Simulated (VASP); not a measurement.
A run of VASP 6.6.1 is set up as follows.

INCAR

```
PREC     = Accurate       # precision mode
ENCUT    = 600            # plane-wave cutoff, eV
EDIFF    = 1E-6           # SCF threshold, eV
ISMEAR   = -1             # smearing method
SIGMA    = 0.1            # smearing width, eV
LREAL    = F              # projectors in reciprocal space
LASPH    = T              # aspherical terms in the spheres
NELM     = 120            # most SCF steps
ALGO     = Normal         # electronic algorithm
ISIF     = 2              # what is computed and relaxed
LWAVE    = F              # write WAVECAR
LCHARG   = T              # write CHGCAR
GGA      = PE             # functional
LELF     = T              # ELF
LVHAR    = T            
NBANDS   = 11             # bands
GGA_COMPAT= F
```

The input KPOINTS:

```
Automatic mesh
0
Gamma
  7 7 7
```

POSCAR

```
Ni
1.0
    0.0000000000      1.7572466680      1.7572466680
    1.7572466680      0.0000000000      1.7572466680
    1.7572466680      1.7572466680      0.0000000000
Ni
1
Direct
    0.0000000000      0.0000000000      0.0000000000
```

Potentials or basis: VASP PAW PBE potentials, release 64 (Ni).

Command:

```sh
$ cat potpaw_PBE.64/Ni/POTCAR > POTCAR
$ mpirun -np 1 vasp_std > vasp.out
```

Problem. Estimate the pressure.

Solution. -0.2 GPa.

Problem. Estimate the band gap on the k mesh.

Solution. Zero (band 5 reaches 9.32 eV, above the bottom of band 6 at 8.43 eV).

Caveat: the k points lie up to 0.44 Å⁻¹ apart; the run has no spin polarisation. Spin polarisation is off, so any magnetic state and its effect on volume and gap are missing.

Time and hardware: the PBE single point behind this took 5.3 s of wall time on one MPI rank of Intel Xeon Platinum 8259CL (Skylake/Cascade Lake). The host was shared, so the time is rough.
